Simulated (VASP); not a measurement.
Write the native input for VASP 6.6.1 that does the following.

```yaml
Task: single point
Functional: PBE
Dispersion: D3(BJ)
Potentials_or_basis: VASP PAW PBE potentials, release 64 (Pd, La, Se, O)
Cutoff: 600 eV
k_mesh: 5 × 5 × 2
Occupations: gaussian, width 0.001 eV
Spin: no spin polarisation
Dipole_correction: no
Further_INCAR_settings: ALGO = Normal; EDIFF = 1e-06; NBANDS = 43
```

The structure of LaPdSeO lies in POSCAR:

```
LaPdSeO
1.0
    4.0820660000      0.0000000000      0.0000000000
    0.0000000000      4.0820660000      0.0000000000
    0.0000000000      0.0000000000      8.8298290000
Pd La Se O
2 2 2 2
Direct
    0.2500000000      0.7500000000      0.5000000000
    0.7500000000      0.2500000000      0.5000000000
    0.2500000000      0.2500000000      0.1398000000
    0.7500000000      0.7500000000      0.8602000000
    0.2500000000      0.2500000000      0.6698000000
    0.7500000000      0.7500000000      0.3302000000
    0.2500000000      0.7500000000      0.0000000000
    0.7500000000      0.2500000000      0.0000000000
```

The input as run:

INCAR

```
SYSTEM = LaPdSeO
PREC     = Accurate       ! precision mode
ENCUT    = 600            ! plane-wave cutoff, eV
EDIFF    = 1E-6           ! SCF threshold, eV
ISMEAR   = 0              ! smearing method
SIGMA    = 0.001          ! smearing width, eV
LREAL    = .False.        ! projectors in reciprocal space
LASPH    = .True.         ! aspherical terms in the spheres
NELM     = 200            ! most SCF steps
ALGO     = Normal         ! electronic algorithm
ISIF     = 2              ! what is computed and relaxed
LWAVE    = .False.        ! write WAVECAR
LCHARG   = .False.        ! write CHGCAR
GGA      = PE             ! functional
IVDW     = 12             ! dispersion correction
NBANDS   = 43             ! bands
GGA_COMPAT= .False.      
LMAXMIX  = 6              ! l up to which the mixer works
```

KPOINTS

```
Automatic mesh
0
Gamma
  5 5 2
  0 0 0
```

Potentials or basis: VASP PAW PBE potentials, release 64 (Pd, La, Se, O).

Launch:

```bash
$ cat potpaw_PBE.64/Pd/POTCAR potpaw_PBE.64/La/POTCAR potpaw_PBE.64/Se/POTCAR potpaw_PBE.64/O/POTCAR > POTCAR
$ mpirun -np 1 vasp_std > vasp.out
```

Results of the run:

```
Pressure                   : 1.0 GPa
Largest force              : 0.631 eV/Å
Band gap on the k mesh     : zero (bands 33 and 34 overlap by 0.99 eV)
Dispersion energy per atom : -0.403 eV
```

Caveat: spin-orbit coupling is left out, which moves the levels of the heavy elements.

Run time: 2.2 min on 1 thread of Intel(R) Xeon(R) Processor (Emerald Rapids) (shared host), peak memory 0.37 GiB.
